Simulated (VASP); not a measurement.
# Ti (I4/mmm) in VASP: a series of runs

The runs below take Ti through electric field gradients, with LDA.

Program: VASP 6.6.1. These are calculated values, not measurements. Logs are shortened: lines on timing, memory, paths and dates and some standing lists are left out, and cuts for length are marked.

## 1. The cell of the first run

It takes space group I4/mmm (No. 139, tetragonal). The conventional cell has a = 2.813 Å, b = 2.813 Å, c = 4.060 Å, α = 90.00°, β = 90.00°, γ = 90.00°. Within 3.7 Å of Ti (site symmetry 4/mmm) lie 12 Ti at 2.81 to 2.84 Å.

## 2. Electric field gradients, LDA (equal xx and yy strain of -2 %)

INCAR reads:

```
PREC = Accurate ; ENCUT = 400
EDIFF = 1E-8 ; ISMEAR = -1
SIGMA = 0.05 ; LREAL = F
LASPH = T ; NELM = 120
ALGO = Normal ; ISIF = 2
LWAVE = F ; LCHARG = F
GGA = CA ; LEFG = T
NBANDS = 12 ; GGA_COMPAT = F
```

KPOINTS reads:

```
regular mesh
0
Gamma
  14 14 14
```

POSCAR reads:

```
Ti
1.0
    0.0000000000      1.9894000000      2.0300000000
    1.9894000000      0.0000000000      2.0300000000
    1.9894000000      1.9894000000      0.0000000000
Ti
1
Direct
    0.0000000000      0.0000000000      0.0000000000
```

Potentials or basis: VASP PAW LDA potentials, release 64 (Ti_sv).

Launch:

```bash
cat potpaw_LDA.64/Ti_sv/POTCAR > POTCAR
mpirun -np 1 vasp_std > vasp.out
```

OUTCAR:

```text
PREC = Accurate
   ENCUT = 400
   EDIFF = 1E-8
   ISMEAR = -1
   LREAL = F
   LASPH = T
   NELM = 120
   ISIF = 2
   GGA = CA

 ion  position               nearest neighbor table
   1  0.000  0.000  0.000-

  LATTYP: Found a body centered tetragonal cell.
 ALAT       =     2.8134364610
 C/A-ratio  =     1.4430750636

  Lattice vectors:

 A1 = (  -1.9894000000,   0.0000000000,   2.0300000000)
 A2 = (   1.9894000000,   0.0000000000,   2.0300000000)
 A3 = (   0.0000000000,   1.9894000000,  -2.0300000000)

Analysis of symmetry for initial positions (statically):
=====================================================================
 Subroutine PRICEL returns:
 Original cell was already a primitive cell.

 Routine SETGRP: Setting up the symmetry group for a
 body centered tetragonal supercell.

 Subroutine GETGRP returns: Found 16 space group operations
 (whereof 16 operations were pure point group operations)
 out of a pool of 16 trial point group operations.

The static configuration has the point symmetry D_4h.

Analysis of symmetry for dynamics (positions and initial velocities):
=====================================================================
 Subroutine PRICEL returns:
 Original cell was already a primitive cell.

 Routine SETGRP: Setting up the symmetry group for a
 body centered tetragonal supercell.

 Subroutine GETGRP returns: Found 16 space group operations
 (whereof 16 operations were pure point group operations)
 out of a pool of 16 trial point group operations.

The dynamic configuration has the point symmetry D_4h.

 Subroutine INISYM returns: Found 16 space group operations
 (whereof 16 operations are pure point group operations),
 and found     1 'primitive' translations

----------------------------------------------------------------------------------------

                                     Primitive cell

  volume of cell :      16.0683

  direct lattice vectors                    reciprocal lattice vectors
     0.000000000  1.989400000  2.030000000    -0.251332060  0.251332060  0.246305419
     1.989400000  0.000000000  2.030000000     0.251332060 -0.251332060  0.246305419
     1.989400000  1.989400000  0.000000000     0.251332060  0.251332060 -0.246305419

[... 124 lines left out ...]
  free energy    TOTEN  =        -8.49778235 eV

  energy without entropy =       -8.48369406  energy(sigma->0) =       -8.49073820

 E-fermi :   8.8329     XC(G=0): -12.1624

 val. band max:        8.8293398154   @ k =  -0.2857   0.0714   0.3571
 cond. band min:       8.8357848509   @ k =  -0.1429   0.1429   0.0000
 fundamental gap:      0.0064450355
 Fermi energy:         8.8329004268

 k-point     1 :       0.0000    0.0000    0.0000
  band No.  band energies     occupation
      1     -47.0508      2.00000
      2     -23.1853      2.00000
      3     -23.1814      2.00000
      4     -23.1814      2.00000
      5       2.6842      2.00000
      6       9.6111      0.00000
      7       9.7893      0.00000
      8       9.7893      0.00000
      9      11.4106      0.00000
     10      11.6190      0.00000
     11      24.6204      0.00000
     12      29.0476      0.00000
[... 331 lines left out ...]
 k-point    24 :       0.2857    0.1429    0.0000
  band No.  band energies     occupation
      1     -46.9490      2.00000
      2     -23.6222      2.00000
      3     -23.2922      2.00000
      4     -23.2898      2.00000
      5       4.8811      2.00000
      6       8.4701      1.99859
      7       9.7830      0.00000
      8      10.5170      0.00000
      9      11.2849      0.00000
     10      12.1127      0.00000
     11      23.3750      0.00000
     12      25.6889      0.00000

 [... further k-points ...]

------------------------ aborting loop because EDIFF is reached ----------------------------------------

  FORCE on cell =-STRESS in cart. coord.  units (eV):
  Direction    XX          YY          ZZ          XY          YZ          ZX
  --------------------------------------------------------------------------------------
  -------------------------------------------------------------------------------------
  Total       -0.1102289     -0.1102289     -0.1654885      0.0000000     -0.0000000      0.0000000
  in kB      -10.9909653    -10.9909653    -16.5009225      0.0000000     -0.0000000      0.0000000
  external PRESSURE =     -12.8276177 kB  Pullay stress =       0.0000000 kB

 VOLUME and BASIS-vectors are now :
 -----------------------------------------------------------------------------
  energy-cutoff  :      400.00
  volume of cell :       16.07
      direct lattice vectors                 reciprocal lattice vectors
     0.000000000  1.989400000  2.030000000    -0.251332060  0.251332060  0.246305419
     1.989400000  0.000000000  2.030000000     0.251332060 -0.251332060  0.246305419
     1.989400000  1.989400000  0.000000000     0.251332060  0.251332060 -0.246305419

 POSITION                                       TOTAL-FORCE (eV/Angst)
 -----------------------------------------------------------------------------------
      0.00000      0.00000      0.00000         0.000000      0.000000     -0.000000
 -----------------------------------------------------------------------------------
    total drift:                                0.000000      0.000000      0.000000

  FREE ENERGIE OF THE ION-ELECTRON SYSTEM (eV)
  ---------------------------------------------------
  free  energy   TOTEN  =        -8.4977823461 eV

  energy  without entropy=       -8.4836940557  energy(sigma->0) =       -8.49073820

 Electric field gradients (V/A^2)
---------------------------------------------------------------------
 ion       V_xx      V_yy      V_zz      V_xy      V_xz      V_yz
---------------------------------------------------------------------
   1       1.321     1.321    -2.643     0.002    -0.001    -0.001
---------------------------------------------------------------------

 Electric field gradients after diagonalization (V/A^2)
 (convention: |V_zz| > |V_xx| > |V_yy|)
----------------------------------------------------------------------
 ion       V_xx      V_yy      V_zz     asymmetry (V_yy - V_xx)/ V_zz
----------------------------------------------------------------------
   1       1.323     1.319    -2.643       0.002
----------------------------------------------------------------------

           NMR quadrupolar parameters

 Cq : quadrupolar parameter    Cq=e*Q*V_zz/h
 eta: asymmetry parameters     (V_yy - V_xx)/ V_zz
 Q  : nuclear electric quadrupole moment in mb (millibarn)
----------------------------------------------------------------------
 ion       Cq(MHz)       eta       Q (mb)
----------------------------------------------------------------------
   1      -0.006       0.002       1.000
----------------------------------------------------------------------
```

OSZICAR:

```text
N       E                     dE             d eps       ncg     rms          rms(c)
DAV:   1     0.752057440646E+02    0.75206E+02   -0.56437E+03  5880   0.103E+03
DAV:   2    -0.605762565050E+01   -0.81263E+02   -0.79005E+02  5944   0.269E+02
DAV:   3    -0.935946742043E+01   -0.33018E+01   -0.32743E+01  7620   0.580E+01
DAV:   4    -0.943298418641E+01   -0.73517E-01   -0.73434E-01  6588   0.772E+00
DAV:   5    -0.943478838253E+01   -0.18042E-02   -0.18041E-02  7024   0.105E+00    0.880E+00
DAV:   6    -0.850725811739E+01    0.92753E+00   -0.19005E+00  6428   0.203E+01    0.239E+00
DAV:   7    -0.849054938957E+01    0.16709E-01   -0.92022E-02  7216   0.330E+00    0.130E+00
DAV:   8    -0.849756043455E+01   -0.70110E-02   -0.37807E-02  6064   0.248E+00    0.139E-01
DAV:   9    -0.849774975775E+01   -0.18932E-03   -0.21585E-03  7248   0.520E-01    0.694E-02
DAV:  10    -0.849779178033E+01   -0.42023E-04   -0.22632E-04  6332   0.169E-01    0.958E-03
DAV:  11    -0.849778319625E+01    0.85841E-05   -0.16131E-05  6888   0.575E-02    0.989E-03
DAV:  12    -0.849778231738E+01    0.87888E-06   -0.22296E-06  6508   0.174E-02    0.858E-04
DAV:  13    -0.849778236686E+01   -0.49487E-07   -0.73177E-08  6912   0.257E-03    0.113E-03
DAV:  14    -0.849778234849E+01    0.18378E-07   -0.24646E-08  6196   0.223E-03    0.156E-05
DAV:  15    -0.849778234607E+01    0.24120E-08   -0.23653E-10  3468   0.177E-04
   1 F= -.84977823E+01 E0= -.84907382E+01  d E =-.140883E-01
```

It took 26 s on 1 thread of Intel Xeon (Emerald Rapids), shared host; peak memory 0.14 GiB.

What came out:

```
Free energy                             : -8.4978 eV
Pressure                                : -1.3 GPa
Band gap on the k mesh                  : zero (bands 6 and 7 overlap by 1.28 eV)
Largest electric field gradient by atom : Ti -2.6 V/Å²
```

Electric field gradients, principal values (V/Å²):
| atom | least | middle | greatest (by size) |
| --- | --- | --- | --- |
| 1 Ti | 1.319 | 1.323 | -2.643 |

Caveat: the cell differs from its parent crystal (equal xx and yy strain of -2 %); without QUAD_EFG the Cq values of the log hold for a quadrupole moment of 1 mb, not for the nuclei.

## 3. Electric field gradients, LDA (equal xx and yy strain of +2 %)

INCAR reads:

```
PREC     = Accurate       # precision mode
ENCUT    = 400            # plane-wave cutoff, eV
EDIFF    = 1E-8           # SCF threshold, eV
ISMEAR   = -1             # smearing method
SIGMA    = 0.05           # smearing width, eV
LREAL    = F              # projectors in reciprocal space
LASPH    = T              # aspherical terms in the spheres
NELM     = 120            # most SCF steps
ALGO     = Normal         # electronic algorithm
ISIF     = 2              # what is computed and relaxed
LWAVE    = F              # write WAVECAR
LCHARG   = F              # write CHGCAR
GGA      = CA             # functional
LEFG     = T            
NBANDS   = 12             # bands
GGA_COMPAT= F
```

KPOINTS reads:

```
Automatic mesh
0
Gamma
  14 14 14
```

POSCAR reads:

```
Ti
1.0
    0.0000000000      2.0706000000      2.0300000000
    2.0706000000      0.0000000000      2.0300000000
    2.0706000000      2.0706000000      0.0000000000
Ti
1
Direct
    0.0000000000      0.0000000000      0.0000000000
```

Potentials or basis: VASP PAW LDA potentials, release 64 (Ti_sv).

Launch:

```bash
cat potpaw_LDA.64/Ti_sv/POTCAR > POTCAR
mpirun -np 1 vasp_std > vasp.out
```

OUTCAR:

```text
PREC = Accurate
   ENCUT = 400
   EDIFF = 1E-8
   ISMEAR = -1
   LREAL = F
   LASPH = T
   NELM = 120
   ISIF = 2
   GGA = CA

 ion  position               nearest neighbor table
   1  0.000  0.000  0.000-

  LATTYP: Found a body centered tetragonal cell.
 ALAT       =     2.9282706022
 C/A-ratio  =     1.3864838847

  Lattice vectors:

 A1 = (   0.0000000000,  -2.0706000000,  -2.0300000000)
 A2 = (   0.0000000000,   2.0706000000,  -2.0300000000)
 A3 = (   2.0706000000,   0.0000000000,   2.0300000000)

Analysis of symmetry for initial positions (statically):
=====================================================================
 Subroutine PRICEL returns:
 Original cell was already a primitive cell.

 Routine SETGRP: Setting up the symmetry group for a
 body centered tetragonal supercell.

 Subroutine GETGRP returns: Found 16 space group operations
 (whereof 16 operations were pure point group operations)
 out of a pool of 16 trial point group operations.

The static configuration has the point symmetry D_4h.

Analysis of symmetry for dynamics (positions and initial velocities):
=====================================================================
 Subroutine PRICEL returns:
 Original cell was already a primitive cell.

 Routine SETGRP: Setting up the symmetry group for a
 body centered tetragonal supercell.

 Subroutine GETGRP returns: Found 16 space group operations
 (whereof 16 operations were pure point group operations)
 out of a pool of 16 trial point group operations.

The dynamic configuration has the point symmetry D_4h.

 Subroutine INISYM returns: Found 16 space group operations
[... 160 lines left out ...]
     10      10.4912      0.00000
     11      23.3043      0.00000
     12      27.5253      0.00000
[... 331 lines left out ...]
 k-point    24 :       0.2857    0.1429    0.0000
  band No.  band energies     occupation
      1     -47.9729      2.00000
      2     -24.6403      2.00000
      3     -24.3901      2.00000
      4     -24.3748      2.00000
      5       4.1195      2.00000
      6       7.7078      1.98701
      7       9.0157      0.00000
      8       9.3692      0.00000
      9      10.1898      0.00000
     10      10.8822      0.00000
     11      21.4961      0.00000
     12      24.1062      0.00000

 [... further k-points ...]

------------------------ aborting loop because EDIFF is reached ----------------------------------------

  FORCE on cell =-STRESS in cart. coord.  units (eV):
  Direction    XX          YY          ZZ          XY          YZ          ZX
  --------------------------------------------------------------------------------------
  -------------------------------------------------------------------------------------
  Total       -1.0525637     -1.0525637     -0.9944957      0.0000000     -0.0000000      0.0000000
  in kB      -96.8814294    -96.8814294    -91.5366594      0.0000000     -0.0000000      0.0000000
  external PRESSURE =     -95.0998394 kB  Pullay stress =       0.0000000 kB

 VOLUME and BASIS-vectors are now :
 -----------------------------------------------------------------------------
  energy-cutoff  :      400.00
  volume of cell :       17.41
      direct lattice vectors                 reciprocal lattice vectors
     0.000000000  2.070600000  2.030000000    -0.241475901  0.241475901  0.246305419
     2.070600000  0.000000000  2.030000000     0.241475901 -0.241475901  0.246305419
     2.070600000  2.070600000  0.000000000     0.241475901  0.241475901 -0.246305419

 POSITION                                       TOTAL-FORCE (eV/Angst)
 -----------------------------------------------------------------------------------
      0.00000      0.00000      0.00000        -0.000000      0.000000      0.000000
 -----------------------------------------------------------------------------------
    total drift:                                0.000000      0.000000      0.000000

  FREE ENERGIE OF THE ION-ELECTRON SYSTEM (eV)
  ---------------------------------------------------
  free  energy   TOTEN  =        -8.4575805421 eV

  energy  without entropy=       -8.4420516909  energy(sigma->0) =       -8.44981612

 Electric field gradients (V/A^2)
---------------------------------------------------------------------
 ion       V_xx      V_yy      V_zz      V_xy      V_xz      V_yz
---------------------------------------------------------------------
   1      -0.887    -0.887     1.774    -0.001     0.000     0.000
---------------------------------------------------------------------

 Electric field gradients after diagonalization (V/A^2)
 (convention: |V_zz| > |V_xx| > |V_yy|)
----------------------------------------------------------------------
 ion       V_xx      V_yy      V_zz     asymmetry (V_yy - V_xx)/ V_zz
----------------------------------------------------------------------
   1      -0.888    -0.887     1.774       0.001
----------------------------------------------------------------------

           NMR quadrupolar parameters

 Cq : quadrupolar parameter    Cq=e*Q*V_zz/h
 eta: asymmetry parameters     (V_yy - V_xx)/ V_zz
 Q  : nuclear electric quadrupole moment in mb (millibarn)
----------------------------------------------------------------------
 ion       Cq(MHz)       eta       Q (mb)
----------------------------------------------------------------------
   1       0.004       0.001       1.000
----------------------------------------------------------------------
```

stdout:

```text
POSCAR found type information on POSCAR Ti
 POSCAR found :  1 types and       1 ions
 scaLAPACK will be used
 LDA part: xc-table for (Slater(with rela. corr.)+CA(PZ))
 , standard interpolation
 POSCAR, INCAR and KPOINTS ok, starting setup
 FFT: planning ... GRIDC
 FFT: planning ... GRID_SOFT
 FFT: planning ... GRID
 WAVECAR not read
 entering main loop
ion   1
```

It took 36 s on 1 thread of Intel Xeon (Emerald Rapids), shared host; peak memory 0.14 GiB.

Results:

```
Free energy                             : -8.4576 eV
Pressure                                : -9.5 GPa
Band gap on the k mesh                  : zero (bands 6 and 7 overlap by 1.22 eV)
Largest electric field gradient by atom : Ti +1.8 V/Å²
```

Stress tensor (GPa, compression positive):
```
-9.69  0.00  0.00
 0.00 -9.69  0.00
 0.00  0.00 -9.15
```

Levels at points of the mesh, in eV from the Fermi level:
```
           k point  band 2  band 3  band 4  band 5  band 6  band 7  band 8  band 9  band 10  band 11
(0.00, 0.00, 0.00)  -32.25  -32.25  -32.25   -5.99    0.80    0.80    0.95    2.35     2.53    15.34
(0.50, 0.00, 0.00)  -32.94  -32.35  -32.33   -2.57    0.63    0.74    0.81    3.51     3.58     8.18
(0.50, 0.50, 0.00)  -32.89  -32.51  -32.51   -2.56   -1.74    3.15    3.51    3.84     3.84    10.81
(0.50, 0.00, 0.50)  -32.89  -32.50  -32.47   -2.57   -1.70    2.79    3.51    3.77     3.89    10.44
```

Electric field gradients, principal values (V/Å²):
| atom | least | middle | greatest (by size) |
| --- | --- | --- | --- |
| 1 Ti | -0.887 | -0.888 | 1.774 |

Caveat: the cell differs from its parent crystal (equal xx and yy strain of +2 %); the cell stands under tension; without QUAD_EFG the Cq values of the log hold for a quadrupole moment of 1 mb, not for the nuclei.
